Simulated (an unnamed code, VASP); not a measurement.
# K2MgGaC6N6 in VASP and in the unnamed code

INCAR

```
SYSTEM = K2MgGaC6N6
  PREC = Accurate
  ENCUT = 600
  EDIFF = 1E-6
  ISMEAR = 0
  SIGMA = 0.1
  LREAL = Auto
  LASPH = .TRUE.
  NELM = 60
  ALGO = Normal
  ISIF = 3
  LWAVE = .FALSE.
  LCHARG = .FALSE.
  GGA = PE
  IBRION = 2
  NSW = 90
  EDIFFG = -0.04
```

The input KPOINTS:

```
Automatic mesh
0
G
  4 4 4
  0 0 0
```

The input POSCAR:

```
K2MgGaC6N6
1.0
    0.0000000000      5.1410000000      5.1410000000
    5.1410000000      0.0000000000      5.1410000000
    5.1410000000      5.1410000000      0.0000000000
K Mg Ga C N
2 1 1 6 6
Direct
    0.2500000000      0.2500000000      0.2500000000
    0.7500000000      0.7500000000      0.7500000000
    0.5000000000      0.5000000000      0.5000000000
    0.0000000000      0.0000000000      0.0000000000
    0.8156000800      0.1843999200      0.1843999200
    0.1843999200      0.8156000800      0.1843999200
    0.1843999200      0.1843999200      0.8156000800
    0.1843999200      0.8156000800      0.8156000800
    0.8156000800      0.1843999200      0.8156000800
    0.8156000800      0.8156000800      0.1843999200
    0.7018089900      0.2981910100      0.2981910100
    0.2981910100      0.7018089900      0.2981910100
    0.2981910100      0.2981910100      0.7018089900
    0.2981910100      0.7018089900      0.7018089900
    0.7018089900      0.2981910100      0.7018089900
    0.7018089900      0.7018089900      0.2981910100
```

Input for the unnamed code:

```yaml
crystal:
  lattice:
    - [0.0, 5.141, 5.141]
    - [5.141, 0.0, 5.141]
    - [5.141, 5.141, 0.0]
  atoms:
    - { symbol: K, position: [0.25, 0.25, 0.25] }
    - { symbol: K, position: [0.75, 0.75, 0.75] }
    - { symbol: Mg, position: [0.5, 0.5, 0.5] }
    - { symbol: Ga, position: [0.0, 0.0, 0.0] }
    - { symbol: C, position: [0.81560008, 0.18439992, 0.18439992] }
    - { symbol: C, position: [0.18439992, 0.81560008, 0.18439992] }
    - { symbol: C, position: [0.18439992, 0.18439992, 0.81560008] }
    - { symbol: C, position: [0.18439992, 0.81560008, 0.81560008] }
    - { symbol: C, position: [0.81560008, 0.18439992, 0.81560008] }
    - { symbol: C, position: [0.81560008, 0.81560008, 0.18439992] }
    - { symbol: "N", position: [0.70180899, 0.29819101, 0.29819101] }
    - { symbol: "N", position: [0.29819101, 0.70180899, 0.29819101] }
    - { symbol: "N", position: [0.29819101, 0.29819101, 0.70180899] }
    - { symbol: "N", position: [0.29819101, 0.70180899, 0.70180899] }
    - { symbol: "N", position: [0.70180899, 0.29819101, 0.70180899] }
    - { symbol: "N", position: [0.70180899, 0.70180899, 0.29819101] }
basis:
  ecutwfc: 420
kpoints:
  mp_grid: { grid: [4, 4, 4] }
hamiltonian:
  xc: pbe
scf:
  occupations: { method: gaussian, width: 0.1 }
  lower_state_search: "off"
output:
  forces: true
  stress: true
  eigenvalues: true
relax:
  adjacent_minimum: "off"
  f_tol: 0.04
  max_steps: 70
  cell: { stress_tol: 0.4 }
```

Alike in both runs: task relaxation of cell and atoms; functional PBE; k mesh 4 × 4 × 4; occupations gaussian, width 0.1 eV; no spin polarisation.

|  | VASP | unnamed code |
| --- | --- | --- |
| version | VASP 6.6.1 | unnamed code |
| potentials or method | VASP PAW PBE potentials, release 64 (K_sv, Mg, Ga_d, C, N), cutoff 600 eV | scalar-relativistic, plane waves, PAW |
| valence electrons in the cell | 87 | 95 |

The unnamed code gave:

```
gap on the k mesh at the Fermi level, each at its own relaxed structure (eV) : none
relaxed volume (Å³/atom)                                                     : 20.35
relaxed length of the cell vector where the two differ most in proportion (Å)              : 7.723
```

Problem. What did VASP give for the same quantities?

Solution. gap on the k mesh at the Fermi level, each at its own relaxed structure (eV): none; relaxed volume (Å³/atom): 20.37; relaxed length of the cell vector where the two differ most in proportion (Å): 7.724.

A gap of «none» marks a metal or a gap that the smearing closes. VASP's potentials hold 87 valence electrons a cell and the unnamed code's 95, so a difference there can come from the potentials and not from the codes.

Noted on VASP's run: the standard files for N, O and F lose accuracy on very short bonds; the volume moved by over 15 %.

How long it took:

- unnamed code: 251 s of wall time on 1 thread of an Arm Neoverse N1, started by `dft run input.yaml --threads 1 --pin off --max-ram 2560MiB --backend cpu --events-out ev --progress --plain --runs-dir out`.

Each run was timed once on a host shared with other jobs, which can slow it. The unnamed code's time covers its whole relaxation, of 11 steps. The unnamed code was a development build.
